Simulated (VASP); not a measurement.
Set up this calculation in VASP 6.6.1, as the native input.

| Quantity | Value |
| --- | --- |
| Task | single point |
| Functional | PBE |
| Potentials or basis | VASP PAW PBE potentials, release 64 (Tl_d, Sb, Br, Cl) |
| Cutoff | 500 eV |
| k mesh | 3 × 3 × 2 |
| Occupations | gaussian, width 0.15 eV |
| Spin | no spin polarisation |
| Dipole correction | no |
| Further INCAR settings | ALGO = Normal; EDIFF = 1e-06; NBANDS = 35 |

The structure of Tl2SbBr2Cl lies in POSCAR:

```
Tl2SbBr2Cl
1.0
    5.6247931908      0.0000000000      0.0000000000
    0.0000000000      5.6247931908      0.0000000000
    0.0000000000      0.0000000000      6.5861076028
Tl Sb Br Cl
2 1 2 1
Direct
    0.5000000000      0.5000000000      0.7598094874
    0.5000000000      0.5000000000      0.2401905126
    0.0000000000      0.0000000000      0.0000000000
    0.0000000000      0.5000000000      0.5000000000
    0.5000000000      0.0000000000      0.5000000000
    0.0000000000      0.0000000000      0.5000000000
```

The cell was generated, and may not be a known phase.

The input as run:

INCAR

```
  PREC = Accurate
  ENCUT = 500
  EDIFF = 1E-6
  ISMEAR = 0
  SIGMA = 0.15
  LREAL = F
  LASPH = T
  NELM = 120
  ALGO = Normal
  ISIF = 2
  LWAVE = F
  LCHARG = F
  GGA = PE
  NBANDS = 35
  GGA_COMPAT = F
```

KPOINTS

```
regular mesh
0
Gamma
  3 3 2
```

Potentials or basis: VASP PAW PBE potentials, release 64 (Tl_d, Sb, Br, Cl).

Command:

```console
$ cat potpaw_PBE.64/Tl_d/POTCAR potpaw_PBE.64/Sb/POTCAR potpaw_PBE.64/Br/POTCAR potpaw_PBE.64/Cl/POTCAR > POTCAR
$ mpirun -np 1 vasp_std > vasp.out
```

Results of the run:

* Pressure: 0.5 GPa
* Largest force: 0.019 eV/Å
* Band gap on the k mesh: zero (bands 26 and 27 overlap by 0.36 eV)

Caveat: the k points lie up to 0.48 Å⁻¹ apart; spin-orbit coupling is left out, which moves the levels of the heavy elements.

It took 52 s on 1 thread of Intel Xeon 8481C, on a shared host, peak memory 0.29 GiB.
